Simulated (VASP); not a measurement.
# CdHgP in VASP: a series of runs, part 2 of 2

VASP 6.6.1. Earlier steps stand in the parts before.

## Step 3: Single point, PBE

File INCAR:

```
PREC = Accurate ; ENCUT = 520
EDIFF = 1E-6 ; ISMEAR = 0
SIGMA = 0.2 ; LREAL = False
LASPH = True ; NELM = 100
ALGO = Normal ; ISIF = 2
LWAVE = False ; LCHARG = False
GGA = PE ; NBANDS = 70
```

File KPOINTS:

```
Automatic mesh
0
Gamma
  4 4 2
```

File POSCAR:

```
CdHgP
1.0
   -4.9007460144      0.0029717707      0.0107085984
    0.0133732875      0.0116436868     -6.3161193325
    0.0058790689     -9.8029768449      0.0199760524
Cd Hg P
4 4 4
Direct
    0.9990440797      0.2315848226      0.5003626254
    0.9990980186      0.2313516479      1.0003571429
    0.0009655804      0.7316912275      0.4996494916
    0.0011292541      0.7313233890     -0.0003631914
    0.4998127793      1.0508353761      0.7499501745
    0.5003111863      1.0501991980      0.2501192296
    0.5007998441      0.5508701150      0.7501418110
    0.5002810771      0.5501166013      0.2501433865
    0.4996330175      0.4679986049      0.4999914339
    0.4995673082      0.4680411089      0.9999258938
    0.9994453511     -0.0319085009      0.7499760504
    0.9999125035     -0.0321035903      0.2497459517
```

Potentials or basis: VASP PAW PBE potentials, release 64 (Cd, Hg, P).

Command:

```sh
$ cat potpaw_PBE.64/Cd/POTCAR potpaw_PBE.64/Hg/POTCAR potpaw_PBE.64/P/POTCAR > POTCAR
$ mpirun -np 1 vasp_std > vasp.out
```

OUTCAR:

```text
PREC = Accurate
   ENCUT = 520
   EDIFF = 1E-6
   ISMEAR = 0
   LREAL = False
   LASPH = True
   NELM = 100
   ISIF = 2
   GGA = PE

 ion  position               nearest neighbor table
   1  0.999  0.232  0.500-   9 2.87   9 2.87  12 2.96  11 2.96   3 3.16   3 3.16   6 3.64   5 3.65
                             5 3.65   6 3.66
   2  0.999  0.231  0.000-  10 2.87  10 2.87  11 2.96  12 2.96   4 3.16   4 3.16   5 3.64   6 3.65
                             5 3.66   6 3.66
   3  0.001  0.732  0.500-  11 2.87  12 2.87   9 2.96   9 2.96   1 3.16   1 3.16   8 3.64   8 3.65
                             7 3.65   7 3.66
   4  0.001  0.731  1.000-  12 2.87  11 2.87  10 2.96  10 2.96   2 3.16   2 3.16   7 3.64   7 3.65
                             8 3.65   8 3.66
   5  0.500  0.051  0.750-  11 2.51  11 2.51   7 3.16   7 3.16   2 3.64   1 3.65   1 3.65   2 3.66
[... 7 lines left out ...]
   9  0.500  0.468  0.500-   7 2.51   8 2.51   1 2.87   1 2.87   3 2.96   3 2.96
  10  0.500  0.468  1.000-   8 2.51   7 2.51   2 2.87   2 2.87   4 2.96   4 2.96
  11  0.999  0.968  0.750-   5 2.51   5 2.51   3 2.87   4 2.87   2 2.96   1 2.96
  12  1.000  0.968  0.250-   6 2.50   6 2.51   4 2.87   3 2.87   2 2.96   1 2.96

  LATTYP: Found a triclinic cell.
 ALAT       =    13.8541549079
 B/A-ratio  =     0.3537392679
 C/A-ratio  =     1.4884765815
 COS(alpha) =     0.0001749536
 COS(beta)  =     0.6737024471
 COS(gamma) =     0.7066282617

  Lattice vectors:

 A1 = (   9.7956129599,   9.7970333035,  -0.0413932492)
 A2 = (   4.9007460144,  -0.0029717707,  -0.0107085984)
 A3 = (   0.0016151497,  19.6175973766,  -6.3560714373)

Analysis of symmetry for initial positions (statically):
=====================================================================
 Subroutine PRICEL returns:
 Original cell was already a primitive cell.

 Routine SETGRP: Setting up the symmetry group for a
 triclinic supercell.

 Subroutine GETGRP returns: Found  1 space group operations
 (whereof  1 operations were pure point group operations)
 out of a pool of  2 trial point group operations.

The static configuration has the point symmetry C_1 .

Analysis of symmetry for dynamics (positions and initial velocities):
=====================================================================
 Subroutine PRICEL returns:
 Original cell was already a primitive cell.

 Routine SETGRP: Setting up the symmetry group for a
 triclinic supercell.

 Subroutine GETGRP returns: Found  1 space group operations
 (whereof  1 operations were pure point group operations)
 out of a pool of  2 trial point group operations.

The dynamic configuration has the point symmetry C_1 .

 Subroutine INISYM returns: Found  1 space group operations
 (whereof  1 operations are pure point group operations),
 and found     1 'primitive' translations

----------------------------------------------------------------------------------------

                                     Primitive cell

  volume of cell :     303.4357

  direct lattice vectors                    reciprocal lattice vectors
    -4.900746014  0.002971771  0.010708598    -0.204051586 -0.000123255 -0.000432271
     0.013373288  0.011643687 -6.316119332    -0.000346154 -0.000322838 -0.158326392
[... 83 lines left out ...]
   number of dos      NEDOS =    301   number of ions     NIONS =     12
   total plane-waves  NPLWV = 138240
   dimension x,y,z NGX =    36 NGY =   48 NGZ =   80
   dimension x,y,z NGXF=    72 NGYF=   96 NGZF=  160
   ions per type =               4   4   4
   NGX,Y,Z   is equivalent  to a cutoff of  12.21, 12.63, 13.57 a.u.
   NGXF,Y,Z  is equivalent  to a cutoff of  24.42, 25.27, 27.13 a.u.
 SYSTEM =  unknown system
   PREC   = accura    normal or accurate (medium, high low for compatibility)
   ISTART =      0    job   : 0-new  1-cont  2-samecut
   ICHARG =      2    charge: 1-file 2-atom 10-const
   ISPIN  =      1    spin polarized calculation?
   LNONCOLLINEAR =      F non collinear calculations
   LSORBIT =      F    spin-orbit coupling
   LASPH  =      T    aspherical Exc in radial PAW
   ENCUT  =  520.0 eV  38.22 Ry    6.18 a.u.   9.11 11.74 18.23*2*pi/ulx,y,z
   NELM   =    100;   NELMIN=  2; NELMDL= -5     # of ELM steps
   EDIFF  = 0.1E-05   stopping-criterion for ELM
   LREAL  =      F    real-space projection
   EDIFFG = 0.1E-04   stopping-criterion for IOM
   NSW    =      0    number of steps for IOM
   IBRION =     -1    ionic relax: 0-MD 1-quasi-New 2-CG
   NFREE  =      0    steps in history (QN), initial steepest desc. (CG)
   ISIF   =      2    stress and relaxation
   ISYM   =      2    0-nonsym 1-usesym 2-fastsym
   POTIM  = 0.5000    time-step for ionic-motion
   TEBEG  =    0.0;   TEEND  =   0.0 temperature during run
   PSTRESS=    0.0 pullay stress
   NELECT =     116.0000    total number of electrons
   NUPDOWN=      -1.0000    fix difference up-down
   EMIN   =  10.00;   EMAX   =-10.00  energy-range for DOS
   EFERMI =   0.00;   METHOD = LEGACY
   ISMEAR =     0;   SIGMA  =   0.20  broadening in eV -4-tet -1-fermi 0-gaus
   EFERMI_NEDOS =   21; number of points for ismear=-14 and -15
   IALGO  =     38    algorithm
   IMIX   =      4    mixing-type and parameters
     AMIX     =   0.40;   BMIX     =  1.00
     AMIX_MAG =   1.60;   BMIX_MAG =  1.00
  volume/ion in A,a.u.               =      25.29       170.64
  Fermi-wavevector in a.u.,A,eV,Ry     =   1.188152  2.245281 19.207408  1.411705
  Thomas-Fermi vector in A             =   2.324288
   LORBIT       =      0    0 simple, 1 ext, 2 COOP (PROOUT), +10 PAW based schemes
   GGA     = PE    functional components
   LHFCALC =     F    Hartree Fock is set to
   AEXX    =    0.0000 exact exchange contribution
   IVDW    =     0    specifies the selected vdW correction
   LEPSILON=     F    determine dielectric tensor
   LRPA    =     F    only Hartree local field effects (RPA)
 non-spin polarized calculation
 Gauss-broadening in eV      SIGMA  =   0.20
  energy-cutoff  :      520.00
  volume of cell :      303.44
 maximum number of plane-waves:      8204
   NGX = 19   NGY = 23   NGZ = 37

 number of electron     115.9999977 magnetization

 Free energy of the ion-electron system (eV)
  ---------------------------------------------------
  ext. energy  EPLUGINS =         0.00000000
  ---------------------------------------------------
  free energy    TOTEN  =       -23.06573028 eV

  energy without entropy =      -23.02439285  energy(sigma->0) =      -23.04506157

 E-fermi :   3.0338     XC(G=0):  -9.6754

 val. band max:        2.8614144215   @ k =   0.0000   0.2500  -0.0000
 cond. band min:       3.1011085193   @ k =  -0.2500   0.2500  -0.0000
 fundamental gap:      0.2396940978
 Fermi energy:         3.0338346993

 k-point     1 :       0.0000    0.0000    0.0000
  band No.  band energies     occupation
      1      -8.9337      2.00000
      2      -8.6248      2.00000
      3      -8.4949      2.00000
      4      -7.9424      2.00000
      5      -6.2563      2.00000
      6      -6.2558      2.00000
[... 1449 lines left out ...]
     69       6.8677      0.00000
     70       6.8727      0.00000

------------------------ aborting loop because EDIFF is reached ----------------------------------------

  FORCE on cell =-STRESS in cart. coord.  units (eV):
  Direction    XX          YY          ZZ          XY          YZ          ZX
  --------------------------------------------------------------------------------------
  -------------------------------------------------------------------------------------
  Total        0.5172982      0.4957124      0.2369135      0.0130782      0.0672442      0.0730940
  in kB        2.7313972      2.6174214      1.2509318      0.0690544      0.3550575      0.3859453
  external PRESSURE =       2.1999168 kB  Pullay stress =       0.0000000 kB

 VOLUME and BASIS-vectors are now :
 -----------------------------------------------------------------------------
  energy-cutoff  :      520.00
  volume of cell :      303.44
      direct lattice vectors                 reciprocal lattice vectors
    -4.900746014  0.002971771  0.010708598    -0.204051586 -0.000123255 -0.000432271
     0.013373288  0.011643687 -6.316119332    -0.000346154 -0.000322838 -0.158326392
     0.005879069 -9.802976845  0.019976052    -0.000062269 -0.102010251 -0.000188186

 POSITION                                       TOTAL-FORCE (eV/Angst)
 -----------------------------------------------------------------------------------
     -4.89002     -4.89938     -1.44202         0.000199      0.000926      0.003822
     -4.89323      0.00216     -1.45054         0.000672      0.001419      0.002423
      0.00799     -4.88953     -4.61146         0.001213      0.000384      0.003589
      0.01012     -9.79090     -4.59914         0.002023      0.000330      0.003513
     -2.44437     -7.34967     -0.30075        -0.002473     -0.001364     -0.017786
     -2.44976     -2.44984     -0.30671        -0.001124      0.000270     -0.019068
     -2.44252     -7.34572     -3.45901         0.001018     -0.001237     -0.017864
     -2.44292     -2.44426     -3.46425        -0.000313     -0.000580     -0.019526
     -2.43938     -4.89447     -2.94060         0.000161      0.000218      0.014848
     -2.43611     -9.79532     -2.93088        -0.000681     -0.000073      0.015495
     -4.88067     -7.33776     -6.08890        -0.000943      0.000239      0.015675
     -4.88590     -2.43401     -6.09765         0.000248     -0.000532      0.014878
 -----------------------------------------------------------------------------------
    total drift:                               -0.000587     -0.000214      0.000672

  FREE ENERGIE OF THE ION-ELECTRON SYSTEM (eV)
  ---------------------------------------------------
  free  energy   TOTEN  =       -23.0657302824 eV

  energy  without entropy=      -23.0243928492  energy(sigma->0) =      -23.04506157
```

Run time: 3.1 min. Hardware: 1 thread of Intel Xeon 6975P-C (Granite Rapids), shared host; peak memory 0.58 GiB.

What came out:

* Free energy: -23.0657 eV
* Pressure: 0.2 GPa
* Largest force: 0.020 eV/Å
* Band gap on the k mesh: zero (bands 58 and 59 overlap by 1.91 eV)

Forces on the atoms (eV/Å):
```
Cd   0.000  0.001  0.004
Cd   0.001  0.001  0.002
Cd   0.001  0.000  0.004
Cd   0.002  0.000  0.004
Hg  -0.002 -0.001 -0.018
Hg  -0.001  0.000 -0.019
Hg   0.001 -0.001 -0.018
Hg   0.000 -0.001 -0.020
P    0.000  0.000  0.015
P   -0.001  0.000  0.015
P   -0.001  0.000  0.016
P    0.000 -0.001  0.015
```

Caveat: spin-orbit coupling is left out, which moves the levels of the heavy elements.
